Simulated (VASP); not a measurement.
Set up this calculation in VASP 6.6.1, as the native input.

```
Task                   : single point
Functional             : PBEsol
Potentials or basis    : VASP PAW PBE potentials, release 64 (Ba_sv, Ti_sv, O)
Cutoff                 : 600 eV
k mesh                 : 10 × 10 × 10
Occupations            : gaussian, width 0.01 eV
Spin                   : no spin polarisation
Dipole correction      : no
Further INCAR settings : ALGO = Normal; EDIFF = 1e-06; NBANDS = 28
```

The structure of BaTiO3 lies in POSCAR:

```
BaTiO3
1.0
    3.9499389974      0.0000000000      0.0000000000
    0.0000000000      2.8289602217      2.8392882712
    0.0000000000     -2.8289602217      2.8392882712
Ba Ti O
1 1 3
Direct
    0.0000000000     -0.0009183983     -0.0009183983
    0.5000000000      0.5041863198      0.5041863198
    0.5000000000      0.9901430001      0.4937136352
    0.5000000000      0.4937136352      0.9901430001
    0.0000000000      0.4927754432      0.4927754432
```

This cell differs from its parent crystal: atoms moved along the polar distortion.

The input as run:

INCAR

```
PREC     = Accurate       # precision mode
ENCUT    = 600            # plane-wave cutoff, eV
EDIFF    = 1E-6           # SCF threshold, eV
ISMEAR   = 0              # smearing method
SIGMA    = 0.01           # smearing width, eV
LREAL    = F              # projectors in reciprocal space
LASPH    = T              # aspherical terms in the spheres
NELM     = 120            # most SCF steps
ALGO     = Normal         # electronic algorithm
ISIF     = 2              # what is computed and relaxed
LWAVE    = F              # write WAVECAR
LCHARG   = F              # write CHGCAR
GGA      = PS             # functional
NBANDS   = 28             # bands
GGA_COMPAT= F
```

KPOINTS

```
Automatic mesh
0
Gamma
  10 10 10
```

Potentials or basis: VASP PAW PBE potentials, release 64 (Ba_sv, Ti_sv, O).

Launch:

```console
$ cat potpaw_PBE.64/Ba_sv/POTCAR potpaw_PBE.64/Ti_sv/POTCAR potpaw_PBE.64/O/POTCAR > POTCAR
$ mpirun -np 1 vasp_std > vasp.out
```

Results of the run:

| Quantity | Value |
| --- | --- |
| Pressure | -0.3 GPa |
| Largest force | 0.222 eV/Å |
| Band gap on the k mesh | 1.78 eV (least direct gap 1.96 eV) |

Caveat: the cell differs from its parent crystal (atoms moved along the polar distortion); the PAW data sets were made with another functional, which shifts forces and pressure a little; spin-orbit coupling is left out, which moves the levels of the heavy elements.

Wall time 7.8 min on 1 thread of Oxide Virtual Turin-like Processor (shared host), peak memory 0.45 GiB.
